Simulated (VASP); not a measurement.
Wanted: the native input for a VASP 6.6.1 run.

| Item | Value |
| --- | --- |
| Task | single point |
| Functional | PBEsol |
| Potentials or basis | VASP PAW PBE potentials, release 64 (Ra_sv, Si) |
| Cutoff | 500 eV |
| k mesh | 4 × 4 × 4 |
| Occupations | gaussian, width 0.05 eV |
| Spin | no spin polarisation |
| Dipole correction | no |
| Further INCAR settings | ALGO = Normal; EDIFF = 1e-06; NBANDS = 14 |

The structure of RaSi lies in POSCAR:

```
RaSi
1.0
    4.1009517317      0.0000000000      0.0000000000
    0.0000000000      4.1009517317      0.0000000000
    0.0000000000      0.0000000000      4.1009517317
Ra Si
1 1
Direct
    0.0000000000      0.0000000000      0.0000000000
    0.5000000000      0.5000000000      0.5000000000
```

The input as run:

INCAR

```
SYSTEM = RaSi
PREC = Accurate
ENCUT = 500
EDIFF = 1E-6
ISMEAR = 0
SIGMA = 0.05
LREAL = .False.
LASPH = .True.
NELM = 120
ALGO = Normal
ISIF = 2
LWAVE = .False.
LCHARG = .False.
GGA = PS
NBANDS = 14
GGA_COMPAT = .False.
```

KPOINTS

```
regular mesh
0
Gamma
  4 4 4
  0 0 0
```

Potentials or basis: VASP PAW PBE potentials, release 64 (Ra_sv, Si).

Launch:

```console
$ cat potpaw_PBE.64/Ra_sv/POTCAR potpaw_PBE.64/Si/POTCAR > POTCAR
$ mpirun -np 1 vasp_std > vasp.out
```

It gave:

The pressure is -1.3 GPa. The band gap on the k mesh is zero (bands 7 and 8 overlap by 3.01 eV).

Caveat: the k points lie up to 0.38 Å⁻¹ apart, too coarse for converged energies and pressures of a metal; the PAW data sets were made with another functional, which shifts forces and pressure a little; spin-orbit coupling is left out, which moves the levels of the heavy elements.

It took 10 s on 1 thread of Intel(R) Xeon(R) Platinum 8259CL CPU @ 2.50GHz (Skylake/Cascade Lake), on a shared host, peak memory 0.17 GiB.
